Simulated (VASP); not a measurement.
# Ca2O5 (cubic X2O5 type) (Pn-3m) in VASP: notebook

Runs on Ca2O5 (cubic X2O5 type). Level: PBE. Tasks: single point.

Program: VASP 6.6.1. These are calculated values, not measurements. Logs are shortened: lines on timing, memory, paths and dates and some standing lists are left out, and cuts for length are marked.

## (1) The cell of the first run

The structure is cubic, space group Pn-3m (No. 224). Conventional cell: a = 5.452 Å, b = 5.452 Å, c = 5.452 Å, α = 90.00°, β = 90.00°, γ = 90.00°. Ca (site symmetry -3m) has 12 O at 2.36 to 2.73 Å within 3.1 Å. O (site symmetry -3m) has 6 O at 2.36 Å and 6 Ca at 2.73 Å within 3.1 Å. Within 3.1 Å of O (site symmetry -42m) lie 4 Ca at 2.36 Å and 8 O at 2.36 to 2.73 Å.

## (2) Single point, PBE

Contents of INCAR:

```
SYSTEM = Ca2O5
PREC = Accurate
ENCUT = 520
EDIFF = 1E-6
ISMEAR = -1
SIGMA = 0.06122561905347299
LREAL = .False.
LASPH = .True.
NELM = 60
ALGO = Normal
ISIF = 2
LWAVE = .False.
LCHARG = .False.
GGA = PE
NBANDS = 63
```

Contents of KPOINTS:

```
Automatic mesh
0
Gamma
  10 10 10
  0 0 0
```

Contents of POSCAR:

```
Ca2O5
1.0
    5.4524182463      0.0000000000      0.0000000000
    0.0000000000      5.4524182463      0.0000000000
    0.0000000000      0.0000000000      5.4524182463
Ca O
4 10
Direct
    0.0000000000      0.0000000000      0.0000000000
    0.5000000000      0.5000000000      0.0000000000
    0.5000000000      0.0000000000      0.5000000000
    0.0000000000      0.5000000000      0.5000000000
    0.5000000000      0.0000000000      0.0000000000
    0.0000000000      0.5000000000      0.0000000000
    0.0000000000      0.0000000000      0.5000000000
    0.5000000000      0.5000000000      0.5000000000
    0.7500000000      0.7500000000      0.2500000000
    0.7500000000      0.2500000000      0.7500000000
    0.2500000000      0.7500000000      0.7500000000
    0.7500000000      0.2500000000      0.2500000000
    0.2500000000      0.7500000000      0.2500000000
    0.2500000000      0.2500000000      0.7500000000
```

Potentials or basis: VASP PAW PBE potentials, release 64 (Ca_sv, O).

Run with:

```sh
$ cat potpaw_PBE.64/Ca_sv/POTCAR potpaw_PBE.64/O/POTCAR > POTCAR
$ mpirun -np 1 vasp_std > vasp.out
```

OUTCAR:

```text
SYSTEM = Ca2O5
   PREC = Accurate
   ENCUT = 520
   EDIFF = 1E-6
   ISMEAR = -1
   LREAL = .False.
   LASPH = .True.
   NELM = 60
   ISIF = 2
   GGA = PE

 ion  position               nearest neighbor table
   1  0.000  0.000  0.000-   9 2.36  10 2.36  11 2.36  12 2.36  13 2.36  14 2.36
   2  0.500  0.500  0.000-   9 2.36  10 2.36  11 2.36  12 2.36  13 2.36  14 2.36
   3  0.500  0.000  0.500-   9 2.36  10 2.36  11 2.36  12 2.36  13 2.36  14 2.36
   4  0.000  0.500  0.500-   9 2.36  10 2.36  11 2.36  12 2.36  13 2.36  14 2.36
   5  0.500  0.000  0.000-
   6  0.000  0.500  0.000-
   7  0.000  0.000  0.500-
   8  0.500  0.500  0.500-
   9  0.750  0.750  0.250-   1 2.36   2 2.36   3 2.36   4 2.36
  10  0.750  0.250  0.750-   1 2.36   2 2.36   3 2.36   4 2.36
  11  0.250  0.750  0.750-   1 2.36   2 2.36   3 2.36   4 2.36
  12  0.750  0.250  0.250-   1 2.36   2 2.36   3 2.36   4 2.36
  13  0.250  0.750  0.250-   1 2.36   2 2.36   3 2.36   4 2.36
  14  0.250  0.250  0.750-   1 2.36   2 2.36   3 2.36   4 2.36

  LATTYP: Found a simple cubic cell.
 ALAT       =     5.4524182463

  Lattice vectors:

 A1 = (   5.4524182463,   0.0000000000,   0.0000000000)
 A2 = (   0.0000000000,   5.4524182463,   0.0000000000)
 A3 = (   0.0000000000,   0.0000000000,   5.4524182463)

Analysis of symmetry for initial positions (statically):
=====================================================================
 Subroutine PRICEL returns:
 Original cell was already a primitive cell.

 Routine SETGRP: Setting up the symmetry group for a
 simple cubic supercell.

 Subroutine GETGRP returns: Found 48 space group operations
 (whereof 12 operations were pure point group operations)
 out of a pool of 48 trial point group operations.

The static configuration has the point symmetry D_3d.
 The point group associated with its full space group is O_h .

Analysis of symmetry for dynamics (positions and initial velocities):
=====================================================================
 Subroutine PRICEL returns:
 Original cell was already a primitive cell.

 Routine SETGRP: Setting up the symmetry group for a
 simple cubic supercell.

 Subroutine GETGRP returns: Found 48 space group operations
 (whereof 12 operations were pure point group operations)
[... 137 lines left out ...]
   PSTRESS=    0.0 pullay stress
   NELECT =     100.0000    total number of electrons
   NUPDOWN=      -1.0000    fix difference up-down
   EMIN   =  10.00;   EMAX   =-10.00  energy-range for DOS
   EFERMI =   0.00;   METHOD = LEGACY
   ISMEAR =    -1;   SIGMA  =   0.06  broadening in eV -4-tet -1-fermi 0-gaus
   EFERMI_NEDOS =   21; number of points for ismear=-14 and -15
   IALGO  =     38    algorithm
   IMIX   =      4    mixing-type and parameters
     AMIX     =   0.40;   BMIX     =  1.00
     AMIX_MAG =   1.60;   BMIX_MAG =  1.00
  volume/ion in A,a.u.               =      11.58        78.13
  Fermi-wavevector in a.u.,A,eV,Ry     =   1.393646  2.633608 26.425888  1.942248
  Thomas-Fermi vector in A             =   2.517272
   LORBIT       =      0    0 simple, 1 ext, 2 COOP (PROOUT), +10 PAW based schemes
   GGA     = PE    functional components
   LHFCALC =     F    Hartree Fock is set to
   AEXX    =    0.0000 exact exchange contribution
   IVDW    =     0    specifies the selected vdW correction
   LEPSILON=     F    determine dielectric tensor
   LRPA    =     F    only Hartree local field effects (RPA)
 non-spin polarized calculation
  energy-cutoff  :      520.00
  volume of cell :      162.09
 maximum number of plane-waves:      4416
 NGX is ok and might be reduce to    42

 number of electron     100.0000055 magnetization

 Free energy of the ion-electron system (eV)
  ---------------------------------------------------
  ext. energy  EPLUGINS =         0.00000000
  ---------------------------------------------------
  free energy    TOTEN  =       -67.38748579 eV

  energy without entropy =      -67.09875738  energy(sigma->0) =      -67.24312159

 E-fermi :   2.3033     XC(G=0): -10.7727

 val. band max:        2.3018522201   @ k =   0.5000   0.5000   0.3000
 cond. band min:       2.3095882135   @ k =   0.5000   0.4000   0.3000
 fundamental gap:      0.0077359934
 Fermi energy:         2.3033057381

 k-point     1 :       0.0000    0.0000    0.0000
  band No.  band energies     occupation
      1     -35.6197      2.00000
      2     -35.5792      2.00000
      3     -35.5792      2.00000
      4     -35.5792      2.00000
      5     -17.5587      2.00000
      6     -17.5587      2.00000
[... 1549 lines left out ...]
     61       9.7517      0.00000
     62       9.7682      0.00000

 [... further k-points ...]

 [bands above 62 left out]

------------------------ aborting loop because EDIFF is reached ----------------------------------------

  FORCE on cell =-STRESS in cart. coord.  units (eV):
  Direction    XX          YY          ZZ          XY          YZ          ZX
  --------------------------------------------------------------------------------------
  -------------------------------------------------------------------------------------
  Total        4.5079387      4.5079387      4.5079387      0.0000000      0.0000000     -0.0000000
  in kB       44.5575288     44.5575288     44.5575288      0.0000000      0.0000000     -0.0000000
  external PRESSURE =      44.5575288 kB  Pullay stress =       0.0000000 kB

 VOLUME and BASIS-vectors are now :
 -----------------------------------------------------------------------------
  energy-cutoff  :      520.00
  volume of cell :      162.09
      direct lattice vectors                 reciprocal lattice vectors
     5.452418246  0.000000000  0.000000000     0.183404859  0.000000000  0.000000000
     0.000000000  5.452418246  0.000000000     0.000000000  0.183404859  0.000000000
     0.000000000  0.000000000  5.452418246     0.000000000  0.000000000  0.183404859

 POSITION                                       TOTAL-FORCE (eV/Angst)
 -----------------------------------------------------------------------------------
      0.00000      0.00000      0.00000         0.000000      0.000000      0.000000
      2.72621      2.72621      0.00000         0.000000      0.000000      0.000000
      2.72621      0.00000      2.72621         0.000000      0.000000      0.000000
      0.00000      2.72621      2.72621         0.000000      0.000000      0.000000
      2.72621      0.00000      0.00000         0.000000      0.000000      0.000000
      0.00000      2.72621      0.00000         0.000000      0.000000      0.000000
      0.00000      0.00000      2.72621         0.000000      0.000000      0.000000
      2.72621      2.72621      2.72621         0.000000      0.000000      0.000000
      4.08931      4.08931      1.36310        -0.000000     -0.000000     -0.000000
      4.08931      1.36310      4.08931        -0.000000      0.000000     -0.000000
      1.36310      4.08931      4.08931        -0.000000     -0.000000     -0.000000
      4.08931      1.36310      1.36310         0.000000     -0.000000      0.000000
      1.36310      4.08931      1.36310        -0.000000     -0.000000     -0.000000
      1.36310      1.36310      4.08931        -0.000000      0.000000      0.000000
 -----------------------------------------------------------------------------------
    total drift:                                0.000000      0.000000     -0.000000

  FREE ENERGIE OF THE ION-ELECTRON SYSTEM (eV)
  ---------------------------------------------------
  free  energy   TOTEN  =       -67.3874857924 eV

  energy  without entropy=      -67.0987573819  energy(sigma->0) =      -67.24312159
```

Run time: 17 min. Hardware: 1 thread of Intel Xeon 8259CL, shared host; peak memory 0.52 GiB.

What came out:

```yaml
Free_energy: -67.3875 eV
Pressure: 4.5 GPa
Band_gap_on_the_k_mesh: zero (bands 50 and 51 overlap by 0.23 eV)
```

Caveat: the cell stands under pressure; semilocal functionals underestimate gaps, and a narrow one can read as zero.

## (3) Single point, PBE

This run uses another cell than the first one, of 12.30 Å³/atom.

Contents of INCAR:

```
ALGO = Normal
EDIFF = 1E-7
ENCUT = 520
GGA = PE
ISIF = 2
ISMEAR = -1
LASPH = T
LCHARG = F
LREAL = F
LWAVE = F
NBANDS = 63
NELM = 60
PREC = Accurate
SIGMA = 0.06122561905347299
```

Contents of KPOINTS:

```
k-points
0
Gamma
  10 10 10
```

Changes to POSCAR since step 2:

```diff
@@ -2,5 +2,5 @@
 1.0
-    5.4524182463      0.0000000000      0.0000000000
-    0.0000000000      5.4524182463      0.0000000000
-    0.0000000000      0.0000000000      5.4524182463
+    5.5637226882      0.0000000000      0.0000000000
+    0.0000000000      5.5637226882      0.0000000000
+    0.0000000000      0.0000000000      5.5637226882
 Ca O
```

Potentials or basis: VASP PAW PBE potentials, release 64 (Ca_sv, O).

Run with:

```sh
$ cat potpaw_PBE.64/Ca_sv/POTCAR potpaw_PBE.64/O/POTCAR > POTCAR
$ mpirun -np 1 vasp_std > vasp.out
```

OUTCAR:

```text
EDIFF = 1E-7
   ENCUT = 520
   GGA = PE
   ISIF = 2
   ISMEAR = -1
   LASPH = T
   LREAL = F
   NELM = 60
   PREC = Accurate

 ion  position               nearest neighbor table
   1  0.000  0.000  0.000-   9 2.41  10 2.41  11 2.41  12 2.41  13 2.41  14 2.41
   2  0.500  0.500  0.000-   9 2.41  10 2.41  11 2.41  12 2.41  13 2.41  14 2.41
   3  0.500  0.000  0.500-   9 2.41  10 2.41  11 2.41  12 2.41  13 2.41  14 2.41
   4  0.000  0.500  0.500-   9 2.41  10 2.41  11 2.41  12 2.41  13 2.41  14 2.41
[... 1805 lines left out ...]
  energy-cutoff  :      520.00
  volume of cell :      172.23
      direct lattice vectors                 reciprocal lattice vectors
     5.563722688  0.000000000  0.000000000     0.179735773  0.000000000  0.000000000
     0.000000000  5.563722688  0.000000000     0.000000000  0.179735773  0.000000000
     0.000000000  0.000000000  5.563722688     0.000000000  0.000000000  0.179735773

 POSITION                                       TOTAL-FORCE (eV/Angst)
 -----------------------------------------------------------------------------------
      0.00000      0.00000      0.00000         0.000000     -0.000000     -0.000000
      2.78186      2.78186      0.00000         0.000000     -0.000000     -0.000000
      2.78186      0.00000      2.78186         0.000000     -0.000000     -0.000000
      0.00000      2.78186      2.78186         0.000000     -0.000000     -0.000000
      2.78186      0.00000      0.00000         0.000000     -0.000000     -0.000000
      0.00000      2.78186      0.00000         0.000000     -0.000000     -0.000000
      0.00000      0.00000      2.78186         0.000000     -0.000000     -0.000000
      2.78186      2.78186      2.78186         0.000000     -0.000000     -0.000000
      4.17279      4.17279      1.39093         0.000000      0.000000      0.000000
      4.17279      1.39093      4.17279         0.000000     -0.000000     -0.000000
      1.39093      4.17279      4.17279        -0.000000     -0.000000     -0.000000
      4.17279      1.39093      1.39093         0.000000      0.000000      0.000000
      1.39093      4.17279      1.39093        -0.000000     -0.000000      0.000000
      1.39093      1.39093      4.17279        -0.000000      0.000000     -0.000000
 -----------------------------------------------------------------------------------
    total drift:                                0.000000      0.000000     -0.000000

  FREE ENERGIE OF THE ION-ELECTRON SYSTEM (eV)
  ---------------------------------------------------
  free  energy   TOTEN  =       -67.4840410546 eV

  energy  without entropy=      -67.1712079063  energy(sigma->0) =      -67.32762448
```

stdout:

```text
POSCAR found type information on POSCAR CaO
 POSCAR found :  2 types and      14 ions
 scaLAPACK will be used
 LDA part: xc-table for (Slater+PW92), standard interpolation
 POSCAR, INCAR and KPOINTS ok, starting setup
 FFT: planning ... GRIDC
 FFT: planning ... GRID_SOFT
 FFT: planning ... GRID
 WAVECAR not read
 entering main loop
```

It took 23 min on 1 thread of Intel Xeon 8259CL, shared host; peak memory 0.54 GiB.

Results:

```
Free energy            : -67.4840 eV
Pressure               : -1.6 GPa
Band gap on the k mesh : zero (bands 50 and 51 overlap by 0.22 eV)
```

Caveat: semilocal functionals underestimate gaps, and a narrow one can read as zero.

## (4) Single point, PBE

This run uses another cell than the first one, of 12.30 Å³/atom.

Contents of INCAR:

```
SYSTEM = Ca2O5
PREC = Accurate
ENCUT = 520
EDIFF = 1E-6
ISMEAR = -1
SIGMA = 0.06122561905347299
LREAL = .FALSE.
LASPH = .TRUE.
NELM = 100
ALGO = Normal
ISIF = 2
LWAVE = .FALSE.
LCHARG = .FALSE.
GGA = PE
NBANDS = 63
```

Contents of KPOINTS:

```
Automatic mesh
0
G
  10 10 10
  0 0 0
```

POSCAR is that of step 3.

Run with:

```sh
$ cat potpaw_PBE.64/Ca_sv/POTCAR potpaw_PBE.64/O/POTCAR > POTCAR
$ mpirun -np 1 vasp_std > vasp.out
```

Run time: 12 min. Hardware: 1 thread of Intel Xeon 8481C, shared host; peak memory 0.53 GiB.

The run converged. Its results:

```yaml
Free_energy: -67.4840 eV
Pressure: -1.6 GPa
Band_gap_on_the_k_mesh: zero (bands 50 and 51 overlap by 0.22 eV)
```

Levels at points of the mesh, in eV from the Fermi level:
```
           k point  band 48  band 49  band 50  band 51  band 52  band 53
(0.00, 0.00, 0.00)     0.09     0.09     0.09     0.35     0.35     0.35
(0.50, 0.00, 0.00)    -0.48    -0.23    -0.23     0.01     0.01     0.04
(0.50, 0.50, 0.00)    -0.33    -0.30    -0.30     0.24     0.24     0.26
(0.50, 0.50, 0.50)    -0.08    -0.08    -0.06    -0.06    -0.06     0.11
```

Caveat: semilocal functionals underestimate gaps, and a narrow one can read as zero.

## (5) Single point, PBE

This run uses another cell than the first one, of 11.34 Å³/atom.

Contents of INCAR:

```
ALGO     = Normal         # electronic algorithm
EDIFF    = 1E-6           # SCF threshold, eV
ENCUT    = 520            # plane-wave cutoff, eV
GGA      = PE             # functional
ISIF     = 2              # what is computed and relaxed
ISMEAR   = -1             # smearing method
LASPH    = T              # aspherical terms in the spheres
LCHARG   = F              # write CHGCAR
LREAL    = F              # projectors in reciprocal space
LWAVE    = F              # write WAVECAR
NBANDS   = 63             # bands
NELM     = 60             # most SCF steps
PREC     = Accurate       # precision mode
SIGMA    = 0.06122561905347299 # smearing width, eV
```

Contents of KPOINTS:

```
k-points
0
Gamma
  10 10 10
```

Changes to POSCAR since step 4:

```diff
@@ -2,5 +2,5 @@
 1.0
-    5.5637226882      0.0000000000      0.0000000000
-    0.0000000000      5.5637226882      0.0000000000
-    0.0000000000      0.0000000000      5.5637226882
+    5.4142881999      0.0000000000      0.0000000000
+    0.0000000000      5.4142881999      0.0000000000
+    0.0000000000      0.0000000000      5.4142881999
 Ca O
```

Run with:

```sh
$ cat potpaw_PBE.64/Ca_sv/POTCAR potpaw_PBE.64/O/POTCAR > POTCAR
$ mpirun -np 1 vasp_std > vasp.out
```

Wall time 11 min (1 thread of Intel Xeon 8481C, shared host); peak memory 0.49 GiB.

It converged, with:

```yaml
Free_energy: -67.2623 eV
Pressure: 6.9 GPa
Band_gap_on_the_k_mesh: zero (bands 50 and 51 overlap by 0.24 eV)
```

Levels at points of the mesh, in eV from the Fermi level:
```
           k point  band 47  band 48  band 49  band 50  band 51  band 52  band 53  band 54
(0.00, 0.00, 0.00)    -0.80     0.09     0.09     0.09     0.41     0.41     0.41     0.43
(0.50, 0.00, 0.00)    -0.50    -0.50    -0.28    -0.28     0.01     0.01     0.02     0.02
(0.50, 0.50, 0.00)    -0.37    -0.37    -0.32    -0.32     0.29     0.29     0.29     0.29
(0.50, 0.50, 0.50)    -1.33    -0.11    -0.11    -0.09    -0.09    -0.09     0.12     0.12
```

Caveat: the cell stands under pressure; semilocal functionals underestimate gaps, and a narrow one can read as zero.

## (6) Overview

| cell | gap on the mesh (eV) | pressure (GPa) |
| --- | --- | --- |
| a = 5.452 Å, 14 atoms | none | 4.5 |
| a = 5.564 Å, 14 atoms | none | -1.6 |
| a = 5.414 Å, 14 atoms | none | 6.9 |

Alike in all rows: task single point; level PBE; potentials or basis VASP PAW PBE potentials, release 64 (Ca_sv, O); no spin polarisation; k mesh 10 × 10 × 10; cutoff (eV) 520; smearing fermi-dirac 0.0612256 eV.

Caveats: semilocal functionals underestimate gaps, and a narrow one can read as zero; the cell stands under pressure (at least some runs).

Absolute energies hang on the potentials; compare differences alone.
